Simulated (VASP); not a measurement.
# Pb (Fm-3m) in VASP: notebook

The runs below take Pb through single point, with LDA.

Everything below comes from runs of VASP 6.6.1. Logs are shortened: lines on timing, memory, paths and dates and some standing lists are left out, and cuts for length are marked.

### 1 The cell of the first run

The structure is cubic, space group Fm-3m (No. 225). The conventional cell has a = 4.882 Å, b = 4.882 Å, c = 4.882 Å, α = 90.00°, β = 90.00°, γ = 90.00°. Pb (site symmetry m-3m) has 12 Pb at 3.45 Å within 4.5 Å.

### 2 Single point, LDA

Input file INCAR:

```
ALGO     = Normal         # electronic algorithm
EDIFF    = 1E-6           # SCF threshold, eV
ENCUT    = 500            # plane-wave cutoff, eV
GGA_COMPAT= False        
ISIF     = 2              # what is computed and relaxed
ISMEAR   = 0              # smearing method
LASPH    = True           # aspherical terms in the spheres
LCHARG   = False          # write CHGCAR
LREAL    = False          # projectors in reciprocal space
LWAVE    = False          # write WAVECAR
NBANDS   = 13             # bands
NELM     = 120            # most SCF steps
PREC     = Accurate       # precision mode
SIGMA    = 0.1            # smearing width, eV
```

Input file KPOINTS:

```
k-points
0
Gamma
  14 14 14
```

Input file POSCAR:

```
Pb
1.0
    0.0000000000      2.4407842093      2.4407842093
    2.4407842093      0.0000000000      2.4407842093
    2.4407842093      2.4407842093      0.0000000000
Pb
1
Direct
    0.0000000000      0.0000000000      0.0000000000
```

Potentials or basis: VASP PAW LDA potentials, release 64 (Pb_d).

On the command line:

```console
$ cat potpaw_LDA.64/Pb_d/POTCAR > POTCAR
$ mpirun -np 1 vasp_std > vasp.out
```

OUTCAR:

```text
EDIFF = 1E-6
   ENCUT = 500
   ISIF = 2
   ISMEAR = 0
   LASPH = True
   LREAL = False
   NELM = 120
   PREC = Accurate

 ion  position               nearest neighbor table
   1  0.000  0.000  0.000-

  LATTYP: Found a face centered cubic cell.
 ALAT       =     4.8815684186

  Lattice vectors:

 A1 = (   0.0000000000,   2.4407842093,   2.4407842093)
 A2 = (   2.4407842093,   0.0000000000,   2.4407842093)
 A3 = (   2.4407842093,   2.4407842093,   0.0000000000)

Analysis of symmetry for initial positions (statically):
=====================================================================
 Subroutine PRICEL returns:
 Original cell was already a primitive cell.

 Routine SETGRP: Setting up the symmetry group for a
 face centered cubic supercell.

 Subroutine GETGRP returns: Found 48 space group operations
 (whereof 48 operations were pure point group operations)
 out of a pool of 48 trial point group operations.

The static configuration has the point symmetry O_h .

Analysis of symmetry for dynamics (positions and initial velocities):
=====================================================================
 Subroutine PRICEL returns:
 Original cell was already a primitive cell.

 Routine SETGRP: Setting up the symmetry group for a
 face centered cubic supercell.

 Subroutine GETGRP returns: Found 48 space group operations
 (whereof 48 operations were pure point group operations)
 out of a pool of 48 trial point group operations.

The dynamic configuration has the point symmetry O_h .

 Subroutine INISYM returns: Found 48 space group operations
 (whereof 48 operations are pure point group operations),
 and found     1 'primitive' translations

----------------------------------------------------------------------------------------

                                     Primitive cell

  volume of cell :      29.0816

  direct lattice vectors                    reciprocal lattice vectors
     0.000000000  2.440784209  2.440784209    -0.204852194  0.204852194  0.204852194
     2.440784209  0.000000000  2.440784209     0.204852194 -0.204852194  0.204852194
     2.440784209  2.440784209  0.000000000     0.204852194  0.204852194 -0.204852194

  length of vectors
     3.451790132  3.451790132  3.451790132     0.354814408  0.354814408  0.354814408

  position of ions in fractional coordinates (direct lattice)
     0.000000000  0.000000000  0.000000000

  ion indices of the primitive-cell ions
   primitive index   ion index
                 1           1

----------------------------------------------------------------------------------------

 KPOINTS: k-points

Automatic generation of k-mesh.
 Grid dimensions read from file:
 generate k-points for:   14   14   14

 Generating k-lattice:

  Cartesian coordinates                     Fractional coordinates (reciprocal lattice)
    -0.014632300  0.014632300  0.014632300     0.071428571  0.000000000  0.000000000
     0.014632300 -0.014632300  0.014632300     0.000000000  0.071428571  0.000000000
     0.014632300  0.014632300 -0.014632300     0.000000000  0.000000000  0.071428571

  Length of vectors
     0.025343886  0.025343886  0.025343886

  Shift w.r.t. Gamma in fractional coordinates (k-lattice)
     0.000000000  0.000000000  0.000000000

 Subroutine IBZKPT returns following result:
 ===========================================

 Found    104 irreducible k-points:

 Following reciprocal coordinates:
            Coordinates               Weight
  0.000000  0.000000  0.000000      1.000000
  0.071429  0.000000  0.000000      8.000000
  0.142857  0.000000  0.000000      8.000000
  0.214286  0.000000  0.000000      8.000000
  0.285714  0.000000  0.000000      8.000000
  0.357143  0.000000  0.000000      8.000000
[... 16 lines left out ...]
  0.214286  0.142857  0.000000     24.000000
  0.285714  0.142857  0.000000     24.000000
 [... further k-points ...]
   k-points           NKPTS =    104   k-points in BZ     NKDIM =    104   number of bands    NBANDS=     13
   number of dos      NEDOS =    301   number of ions     NIONS =      1
   total plane-waves  NPLWV =  21952
   dimension x,y,z NGX =    28 NGY =   28 NGZ =   28
   dimension x,y,z NGXF=    56 NGYF=   56 NGZF=   56
   ions per type =               1
   NGX,Y,Z   is equivalent  to a cutoff of  13.49, 13.49, 13.49 a.u.
   NGXF,Y,Z  is equivalent  to a cutoff of  26.97, 26.97, 26.97 a.u.
 SYSTEM =  unknown system
   PREC   = accura    normal or accurate (medium, high low for compatibility)
   ISTART =      0    job   : 0-new  1-cont  2-samecut
   ICHARG =      2    charge: 1-file 2-atom 10-const
   ISPIN  =      1    spin polarized calculation?
   LNONCOLLINEAR =      F non collinear calculations
   LSORBIT =      F    spin-orbit coupling
   LASPH  =      T    aspherical Exc in radial PAW
   ENCUT  =  500.0 eV  36.75 Ry    6.06 a.u.   6.29  6.29  6.29*2*pi/ulx,y,z
   NELM   =    120;   NELMIN=  2; NELMDL= -5     # of ELM steps
   EDIFF  = 0.1E-05   stopping-criterion for ELM
   LREAL  =      F    real-space projection
   EDIFFG = 0.1E-04   stopping-criterion for IOM
   NSW    =      0    number of steps for IOM
   IBRION =     -1    ionic relax: 0-MD 1-quasi-New 2-CG
   NFREE  =      0    steps in history (QN), initial steepest desc. (CG)
   ISIF   =      2    stress and relaxation
   ISYM   =      2    0-nonsym 1-usesym 2-fastsym
   POTIM  = 0.5000    time-step for ionic-motion
   TEBEG  =    0.0;   TEEND  =   0.0 temperature during run
   PSTRESS=    0.0 pullay stress
   NELECT =      14.0000    total number of electrons
   NUPDOWN=      -1.0000    fix difference up-down
   EMIN   =  10.00;   EMAX   =-10.00  energy-range for DOS
   EFERMI =   0.00;   METHOD = LEGACY
   ISMEAR =     0;   SIGMA  =   0.10  broadening in eV -4-tet -1-fermi 0-gaus
   EFERMI_NEDOS =   21; number of points for ismear=-14 and -15
   IALGO  =     38    algorithm
   IMIX   =      4    mixing-type and parameters
     AMIX     =   0.40;   BMIX     =  1.00
     AMIX_MAG =   1.60;   BMIX_MAG =  1.00
  volume/ion in A,a.u.               =      29.08       196.25
  Fermi-wavevector in a.u.,A,eV,Ry     =   1.283054  2.424620 22.398271  1.646226
  Thomas-Fermi vector in A             =   2.415329
   LORBIT       =      0    0 simple, 1 ext, 2 COOP (PROOUT), +10 PAW based schemes
   GGA     = CA    functional components
   LHFCALC =     F    Hartree Fock is set to
   AEXX    =    0.0000 exact exchange contribution
   IVDW    =     0    specifies the selected vdW correction
   LEPSILON=     F    determine dielectric tensor
   LRPA    =     F    only Hartree local field effects (RPA)
 non-spin polarized calculation
 Gauss-broadening in eV      SIGMA  =   0.10
  energy-cutoff  :      500.00
  volume of cell :       29.08
 maximum number of plane-waves:       754
 NGX is ok and might be reduce to    28

 number of electron      13.9999999 magnetization

 Free energy of the ion-electron system (eV)
  ---------------------------------------------------
  ext. energy  EPLUGINS =         0.00000000
  ---------------------------------------------------
  free energy    TOTEN  =        -4.25778793 eV

  energy without entropy =       -4.25578808  energy(sigma->0) =       -4.25678800

 E-fermi :   7.5401     XC(G=0): -10.6562

 val. band max:        7.5187624926   @ k =  -0.2857   0.2857   0.0714
 cond. band min:       7.5864758270   @ k =   0.3571   0.2143   0.0000
 fundamental gap:      0.0677133345
 Fermi energy:         7.5400916735

 k-point     1 :       0.0000    0.0000    0.0000
  band No.  band energies     occupation
      1      -9.5530      2.00000
      2      -9.5530      2.00000
      3      -9.5530      2.00000
      4      -9.3908      2.00000
      5      -9.3908      2.00000
      6      -4.5681      2.00000
      7      15.1712      0.00000
      8      15.1712      0.00000
      9      15.1712      0.00000
     10      17.3365      0.00000
     11      19.4935      0.00000
     12      20.3171      0.00000
     13      20.3171      0.00000

 k-point     2 :       0.0714    0.0000    0.0000
  band No.  band energies     occupation
      1      -9.5533      2.00000
      2      -9.5445      2.00000
      3      -9.5445      2.00000
      4      -9.3914      2.00000
      5      -9.3914      2.00000
      6      -4.4656      2.00000
      7      13.9570      0.00000
      8      15.0437      0.00000
      9      15.0437      0.00000
     10      17.1416      0.00000
     11      19.9476      0.00000
     12      20.5417      0.00000
     13      20.5417      0.00000

 k-point     3 :       0.1429    0.0000    0.0000
  band No.  band energies     occupation
      1      -9.5555      2.00000
      2      -9.5252      2.00000
      3      -9.5252      2.00000
      4      -9.3887      2.00000
      5      -9.3887      2.00000
      6      -4.1574      2.00000
      7      11.7218      0.00000
      8      14.7179      0.00000
      9      14.7179      0.00000
     10      16.9220      0.00000
     11      20.5082      0.00000
     12      21.0681      0.00000
     13      21.0770      0.00000
[... 305 lines left out ...]
 k-point    23 :       0.2143    0.1429    0.0000
  band No.  band energies     occupation
      1      -9.6001      2.00000
      2      -9.4718      2.00000
      3      -9.4636      2.00000
      4      -9.4369      2.00000
      5      -9.3465      2.00000
      6      -3.6447      2.00000
      7      10.9507      0.00000
      8      12.7931      0.00000
      9      13.1684      0.00000
     10      16.2872      0.00000
     11      17.3060      0.00000
     12      22.0922      0.00000
     13      22.8681      0.00000

 k-point    24 :       0.2857    0.1429    0.0000
  band No.  band energies     occupation
      1      -9.6015      2.00000
      2      -9.4869      2.00000
      3      -9.4544      2.00000
      4      -9.4075      2.00000
      5      -9.3122      2.00000
      6      -3.0672      2.00000
      7       8.8258      0.00000
      8      12.3567      0.00000
      9      12.6747      0.00000
     10      16.0924      0.00000
     11      17.7510      0.00000
     12      21.7076      0.00000
     13      22.1746      0.00000

 [... further k-points ...]

------------------------ aborting loop because EDIFF is reached ----------------------------------------

  FORCE on cell =-STRESS in cart. coord.  units (eV):
  Direction    XX          YY          ZZ          XY          YZ          ZX
  --------------------------------------------------------------------------------------
  -------------------------------------------------------------------------------------
  Total        0.0134005      0.0134005      0.0134005      0.0000000      0.0000000      0.0000000
  in kB        0.7382692      0.7382692      0.7382692      0.0000000      0.0000000      0.0000000
  external PRESSURE =       0.7382692 kB  Pullay stress =       0.0000000 kB

 VOLUME and BASIS-vectors are now :
 -----------------------------------------------------------------------------
  energy-cutoff  :      500.00
  volume of cell :       29.08
      direct lattice vectors                 reciprocal lattice vectors
     0.000000000  2.440784209  2.440784209    -0.204852194  0.204852194  0.204852194
     2.440784209  0.000000000  2.440784209     0.204852194 -0.204852194  0.204852194
     2.440784209  2.440784209  0.000000000     0.204852194  0.204852194 -0.204852194

 POSITION                                       TOTAL-FORCE (eV/Angst)
 -----------------------------------------------------------------------------------
      0.00000      0.00000      0.00000        -0.000000      0.000000     -0.000000
 -----------------------------------------------------------------------------------
    total drift:                               -0.000000     -0.000000     -0.000000

  FREE ENERGIE OF THE ION-ELECTRON SYSTEM (eV)
  ---------------------------------------------------
  free  energy   TOTEN  =        -4.2577879311 eV

  energy  without entropy=       -4.2557880785  energy(sigma->0) =       -4.25678800
```

It took 29 s on 1 thread of Intel Xeon 8481C, shared host; peak memory 0.16 GiB.

What came out:

- Free energy: -4.2578 eV
- Pressure: 0.1 GPa
- Band gap on the k mesh: zero (bands 7 and 8 overlap by 9.32 eV)

Caveat: spin-orbit coupling is left out, which moves the levels of the heavy elements.

### 3 Single point, LDA (26.46 Å³/atom)

This run uses another cell than the first one, of 26.46 Å³/atom.

Input file INCAR:

```
PREC     = Accurate       # precision mode
ENCUT    = 500            # plane-wave cutoff, eV
EDIFF    = 1E-6           # SCF threshold, eV
ISMEAR   = 0              # smearing method
SIGMA    = 0.1            # smearing width, eV
LREAL    = F              # projectors in reciprocal space
LASPH    = T              # aspherical terms in the spheres
NELM     = 120            # most SCF steps
ALGO     = Normal         # electronic algorithm
ISIF     = 2              # what is computed and relaxed
LWAVE    = F              # write WAVECAR
LCHARG   = F              # write CHGCAR
NBANDS   = 13             # bands
GGA_COMPAT= F
```

Input file KPOINTS:

```
regular mesh
0
Gamma
  14 14 14
```

Input file POSCAR:

```
Pb
1.0
    0.0000000000      2.3652470841      2.3652470841
    2.3652470841      0.0000000000      2.3652470841
    2.3652470841      2.3652470841      0.0000000000
Pb
1
Direct
    0.0000000000      0.0000000000      0.0000000000
```

Potentials or basis: VASP PAW LDA potentials, release 64 (Pb_d).

On the command line:

```console
$ cat potpaw_LDA.64/Pb_d/POTCAR > POTCAR
$ mpirun -np 1 vasp_std > vasp.out
```

Run time: 20 s. Hardware: 1 thread of Intel Xeon (Emerald Rapids), shared host; peak memory 0.15 GiB.

Results (log left out):

```
Free energy            : -4.2075 eV
Pressure               : 6.5 GPa
Band gap on the k mesh : zero (bands 7 and 8 overlap by 10.29 eV)
```

Levels at points of the mesh, in eV from the Fermi level:
```tsv
k point	band 3	band 4	band 5	band 6	band 7	band 8	band 9	band 10	band 11	band 12
(0.00, 0.00, 0.00)	-17.24	-17.03	-17.03	-12.87	8.37	8.37	8.37	9.77	13.13	13.49
(0.50, 0.00, 0.00)	-17.23	-16.83	-16.83	-8.38	-5.01	6.21	6.21	9.25	10.78	12.02
(0.50, 0.50, 0.00)	-16.84	-16.78	-16.78	-6.62	-3.95	2.06	2.06	5.83	7.11	18.85
```

Caveat: the cell stands under pressure; spin-orbit coupling is left out, which moves the levels of the heavy elements.

### 4 Single point, LDA (29.95 Å³/atom)

This run uses another cell than the first one, of 29.95 Å³/atom.

Input file INCAR:

```
  ALGO = Normal
  EDIFF = 1E-6
  ENCUT = 500
  GGA = CA
  GGA_COMPAT = F
  ISIF = 2
  ISMEAR = 0
  LASPH = T
  LCHARG = F
  LREAL = F
  LWAVE = F
  NBANDS = 13
  NELM = 120
  PREC = Accurate
  SIGMA = 0.1
```

Input file KPOINTS:

```
k-points
0
Gamma
  14 14 14
```

Input file POSCAR:

```
Pb
1.0
    0.0000000000      2.4649519614      2.4649519614
    2.4649519614      0.0000000000      2.4649519614
    2.4649519614      2.4649519614      0.0000000000
Pb
1
Direct
    0.0000000000      0.0000000000      0.0000000000
```

On the command line:

```console
$ cat potpaw_LDA.64/Pb_d/POTCAR > POTCAR
$ mpirun -np 1 vasp_std > vasp.out
```

It took 37 s on 1 thread of Intel Xeon 8481C, shared host; peak memory 0.16 GiB.

Results (log left out):

* Free energy: -4.2546 eV
* Pressure: -1.4 GPa
* Band gap on the k mesh: zero (bands 7 and 8 overlap by 9.02 eV)

Levels at points of the mesh, in eV from the Fermi level:
| k point | band 4 | band 5 | band 6 | band 7 | band 8 | band 9 | band 10 | band 11 |
| --- | --- | --- | --- | --- | --- | --- | --- | --- |
| (0.00, 0.00, 0.00) | -16.91 | -16.91 | -11.89 | 7.41 | 7.41 | 7.41 | 9.80 | 11.59 |
| (0.50, 0.00, 0.00) | -16.76 | -16.76 | -8.20 | -4.30 | 5.55 | 5.55 | 9.28 | 9.62 |
| (0.50, 0.50, 0.00) | -16.73 | -16.73 | -6.76 | -3.36 | 1.99 | 1.99 | 5.47 | 6.73 |

Caveat: spin-orbit coupling is left out, which moves the levels of the heavy elements.

(Part 1 of 2 ends here.)

The gap in the log of VASP goes by the Fermi energy; the results here count the filled bands.